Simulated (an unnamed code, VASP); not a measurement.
PdBr: VASP beside the unnamed code

The input INCAR:

```
ALGO = Normal
EDIFF = 1E-6
ENCUT = 500
GGA = PE
GGA_COMPAT = False
ISIF = 2
ISMEAR = 0
LASPH = True
LCHARG = True
LELF = True
LREAL = False
LVHAR = True
LWAVE = False
NBANDS = 44
NELM = 120
PREC = Accurate
SIGMA = 0.1
```

File KPOINTS:

```
k-points
0
Gamma
  4 4 4
```

Contents of POSCAR:

```
PdBr
1.0
    5.4513280421      0.0000000000      0.0000000000
    0.0000000000      5.4513280421      0.0000000000
    0.0000000000      0.0000000000      5.4513280421
Pd Br
4 4
Direct
    0.1340000000      0.1340000000      0.1340000000
    0.3660000000      0.8660000000      0.6340000000
    0.6340000000      0.3660000000      0.8660000000
    0.8660000000      0.6340000000      0.3660000000
    0.8445000000      0.8445000000      0.8445000000
    0.6555000000      0.1555000000      0.3445000000
    0.3445000000      0.6555000000      0.1555000000
    0.1555000000      0.3445000000      0.6555000000
```

Input for the unnamed code:

```yaml
crystal:
  lattice:
    - [5.4513280421, 0.0, 0.0]
    - [0.0, 5.4513280421, 0.0]
    - [0.0, 0.0, 5.4513280421]
  atoms:
    - { symbol: Pd, position: [0.134, 0.134, 0.134] }
    - { symbol: Pd, position: [0.366, 0.866, 0.634] }
    - { symbol: Pd, position: [0.634, 0.366, 0.866] }
    - { symbol: Pd, position: [0.866, 0.634, 0.366] }
    - { symbol: Br, position: [0.8445, 0.8445, 0.8445] }
    - { symbol: Br, position: [0.6555, 0.1555, 0.3445] }
    - { symbol: Br, position: [0.3445, 0.6555, 0.1555] }
    - { symbol: Br, position: [0.1555, 0.3445, 0.6555] }
basis:
  ecutwfc: 420
kpoints:
  mp_grid: { grid: [4, 4, 4] }
hamiltonian:
  xc: pbe
scf:
  occupations: { method: gaussian, width: 0.1 }
  lower_state_search: "off"
output:
  forces: true
  stress: true
  eigenvalues: true
```

Alike in both runs: task single point; functional PBE; k mesh 4 × 4 × 4; occupations gaussian, width 0.1 eV; no spin polarisation.

```csv
,VASP,unnamed code
version,VASP 6.6.1,unnamed code
potentials or method,"VASP PAW PBE potentials, release 64 (Pd, Br)","scalar-relativistic, plane waves, PAW"
plane-wave cutoff (eV),500,420
valence electrons in the cell,68,100
```

The unnamed code gave:

- gap on the k mesh at the Fermi level (eV): none
- pressure (GPa): -0.6
- rms of the force components (eV/Å): 0.148

Which values does VASP return?

gap on the k mesh at the Fermi level (eV): none; pressure (GPa): -0.6; rms of the force components (eV/Å): 0.149.

Atom by atom the forces differ by 0.002 eV/Å (rms over components). A gap of «none» marks a metal or a gap that the smearing closes. The functional is the same, so the differences come from potentials, cutoffs and numerics. VASP's potentials hold 68 valence electrons a cell and the unnamed code's 100, so a difference there can come from the potentials and not from the codes.

Cost of the runs:

- unnamed code: 4 s of wall time on 1 thread of an Intel Xeon 6975P-C (Granite Rapids), started by `dft run input.yaml --threads 1 --pin off --max-ram 2560MiB --backend cpu --events-out ev --progress --plain --runs-dir out`.

Each time is that of a single run on a shared host, so it is rough. A run may also have computed things that aren't shown. The unnamed code was a development build.
